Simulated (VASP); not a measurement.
A run of VASP 6.6.1 is set up as follows.

Contents of INCAR:

```
ALGO     = Normal         # electronic algorithm
EDIFF    = 1E-6           # SCF threshold, eV
ENCUT    = 500            # plane-wave cutoff, eV
GGA      = PE             # functional
GGA_COMPAT= False        
ISIF     = 2              # what is computed and relaxed
ISMEAR   = 0              # smearing method
LASPH    = True           # aspherical terms in the spheres
LCHARG   = False          # write CHGCAR
LREAL    = False          # projectors in reciprocal space
LWAVE    = False          # write WAVECAR
NBANDS   = 26             # bands
NELM     = 120            # most SCF steps
PREC     = Accurate       # precision mode
SIGMA    = 0.02           # smearing width, eV
```

The input KPOINTS:

```
k-points
0
Gamma
  6 6 6
```

Contents of POSCAR:

```
CdS
1.0
    4.1909899095      0.0000000000      0.0000000000
    0.0000000000      4.1909899095      0.0000000000
    0.0000000000      0.0000000000      5.9269547729
Cd S
2 2
Direct
    0.0000000000      0.0000000000      0.0000000000
    0.5000000000      0.5000000000      0.5000000000
    0.0000000000      0.5000000000      0.2500000000
    0.5000000000      0.0000000000      0.7500000000
```

Potentials or basis: VASP PAW PBE potentials, release 64 (Cd, S).

Command:

```console
$ cat potpaw_PBE.64/Cd/POTCAR potpaw_PBE.64/S/POTCAR > POTCAR
$ mpirun -np 1 vasp_std > vasp.out
```

(1) Estimate the band gap on the k mesh.

(2) Estimate the pressure.

## Answers

(1) 1.04 eV.

(2) 0.3 GPa.

Run time: the PBE single point behind this (4 atoms in its input) took 92 s of wall time on one MPI rank of Intel Xeon 8481C. The host was shared with other jobs, which can slow a run.
